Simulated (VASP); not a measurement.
Cu3I: single point with PBE

Cu3I:

```xyz
4
Lattice="4.0643 0.0000 0.0000 0.0000 4.0643 0.0000 0.0000 0.0000 4.0643" Properties=species:S:1:pos:R:3 pbc="T T T"
Cu    0.0000    2.0322    2.0322
Cu    2.0322    0.0000    2.0322
Cu    2.0322    2.0322    0.0000
I     0.0000    0.0000    0.0000
```

```yaml
Program: VASP 6.6.1
Task: single point
Functional: PBE
Potentials_or_basis: VASP PAW PBE potentials, release 64 (Cu, I)
Cutoff: 520 eV
k_mesh: 4 × 4 × 4
Occupations: gaussian, width 0.1 eV
Spin: no spin polarisation
```

```
Pressure               : 0.3 GPa
Band gap on the k mesh : 0.12 eV (least direct gap 0.49 eV)
```

Levels at points of the mesh, in eV from the valence-band top:
| k point | band 16 | band 17 | band 18 | band 19 | band 20 | band 21 | band 22 | band 23 | band 24 | band 25 |
| --- | --- | --- | --- | --- | --- | --- | --- | --- | --- | --- |
| (0.00, 0.00, 0.00) | -2.46 | -2.30 | -2.15 | -2.15 | -2.15 | 2.11 | 2.11 | 4.78 | 4.78 | 4.78 |
| (0.50, 0.00, 0.00) | -2.43 | -2.15 | -1.55 | -1.55 | -1.43 | 1.57 | 2.30 | 2.30 | 2.84 | 4.05 |
| (0.50, 0.50, 0.00) | -2.69 | -2.58 | -2.03 | -2.03 | -0.77 | 1.34 | 3.45 | 3.45 | 4.11 | 4.11 |
| (0.50, 0.50, 0.50) | -2.72 | -2.25 | -2.25 | -2.25 | -1.34 | 0.12 | 0.12 | 0.12 | 8.09 | 8.09 |

It took 28 s on 1 thread of Intel(R) Xeon(R) Platinum 8259CL CPU @ 2.50GHz (Skylake/Cascade Lake) (shared host), peak memory 0.17 GiB.

Caveat: spin-orbit coupling is left out, which moves the levels of the heavy elements. A k mesh can miss the band edges.
